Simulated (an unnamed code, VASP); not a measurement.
**As: VASP beside the unnamed code**

```
As
1.0
     0.00000    2.16599    2.16599
     2.16599    0.00000    2.16599
     2.16599    2.16599    0.00000
As
1
Direct
  0.00000 0.00000 0.00000
```

Alike in both runs: task single point; functional LDA; k mesh 15 × 15 × 15; occupations fermi-dirac, width 0.1 eV; no spin polarisation.

|  | VASP | unnamed code |
| --- | --- | --- |
| version | VASP 6.6.1 | unnamed code |
| potentials or method | VASP PAW LDA potentials, release 64 (As), cutoff 520 eV | plane waves (420 eV) with PAW, scalar-relativistic |
| valence electrons in the cell | 5 | 15 |

```csv
,VASP,unnamed code,unnamed code less VASP
pressure (GPa),-8.4,-8.5,-0.12
```

LDA's correlation is that of Perdew and Zunger in VASP and of Perdew and Wang (1992) in the unnamed code. VASP's potentials hold 5 valence electrons a cell and the unnamed code's 15, so a difference there can come from the potentials and not from the codes.

How long it took:

- unnamed code: 1.1 s of wall time on 2 threads of an Arm Neoverse V1.

Each time is that of a single run on a shared host, so it is rough. A run may also have computed things that aren't shown. The unnamed code was a development build.
